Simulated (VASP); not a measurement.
Here is a VASP 6.6.1 calculation.

File INCAR:

```
ALGO = Normal
EDIFF = 1E-6
ENCUT = 500
GGA = PS
GGA_COMPAT = F
ISIF = 2
ISMEAR = -1
LASPH = T
LCHARG = F
LREAL = F
LWAVE = F
NBANDS = 14
NELM = 120
PREC = Accurate
SIGMA = 0.1
```

The input KPOINTS:

```
k-points
0
Gamma
  23 23 23
```

Contents of POSCAR:

```
Rh
1.0
    0.0000000000      1.9157231115      1.9157231115
    1.9157231115      0.0000000000      1.9157231115
    1.9157231115      1.9157231115      0.0000000000
Rh
1
Direct
    0.0000000000      0.0000000000      0.0000000000
```

Potentials or basis: VASP PAW PBE potentials, release 64 (Rh_pv).

Run with:

```bash
$ cat potpaw_PBE.64/Rh_pv/POTCAR > POTCAR
$ mpirun -np 1 vasp_std > vasp.out
```

Q: What does it give for the pressure?

A: -10.4 GPa.

Q: Estimate the band gap on the k mesh.

A: Zero (an odd number of electrons rules out a gap without spin polarisation).

Caveat: the cell stands under tension; the PAW data sets were made with another functional, which shifts forces and pressure a little.

The PBEsol single point behind this needed 44 s (wall time) on one MPI rank of Intel Xeon 8481C. The host was shared with other jobs, which can slow a run.
